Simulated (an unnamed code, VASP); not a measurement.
## One calculation of CdTe, two programs

```
CELL_PARAMETERS angstrom
6.48934 0.00000 0.00000
0.00000 -6.48934 0.00000
0.00000 0.00000 -6.48934
ATOMIC_POSITIONS crystal
Cd 0.99172 0.00718 0.99730
Cd 0.50341 0.49983 0.00166
Cd 0.50176 0.00585 0.50080
Cd 0.99755 0.49340 0.49911
Te 0.75045 0.74816 0.74611
Te 0.25333 0.25077 0.74888
Te 0.24621 0.74953 0.25394
Te 0.75558 0.24528 0.25220
```

Change from the starting cell: all atoms moved at random (sigma 0.03 Å a component).

Alike in both runs: task single point; functional PBEsol; k mesh 4 × 4 × 4; occupations gaussian, width 0.05 eV; no spin polarisation.

|  | VASP | unnamed code |
| --- | --- | --- |
| version | VASP 6.6.1 | unnamed code |
| potentials or method | VASP PAW PBE potentials, release 64 (Cd, Te), cutoff 500 eV | scalar-relativistic, plane waves, PAW |
| valence electrons in the cell | 72 | 144 |

```csv
,VASP,unnamed code,unnamed code less VASP
gap on the k mesh at the Fermi level (eV),0.62,0.62,-0.002
least direct gap on the mesh (eV),0.62,0.62,-0.002
pressure (GPa),0.2,0.0,-0.15
"traceless stress, the component that is largest in VASP (GPa)",0.28,0.27,-0.008
rms of the force components (eV/Å),0.171,0.169,-0.0027
```

VASP's potentials were made for PBE, not for PBEsol. Atom by atom the forces differ by 0.003 eV/Å (rms over components). VASP's potentials hold 72 valence electrons a cell and the unnamed code's 144, so a difference there can come from the potentials and not from the codes.

Neither program's run includes spin-orbit coupling.

Cost of the runs:

|  | VASP | unnamed code |
| --- | --- | --- |
| wall time | not given | 17 s |
| run on | 1 core | 1 thread |
| processor | Intel Xeon 6975P-C (Granite Rapids) | AMD EPYC 9R45 (Zen 5) |
| launch command | `mpirun -np 1 vasp_std > vasp.out` | `dft run input.yaml --threads 1 --pin off --max-ram 2560MiB --backend cpu --events-out ev --progress --plain --runs-dir out` |

Each time is that of a single run on a host shared with other jobs, which can slow it. A time includes anything else that the run computed. The unnamed code was a development build. These times show the scale of the cost.
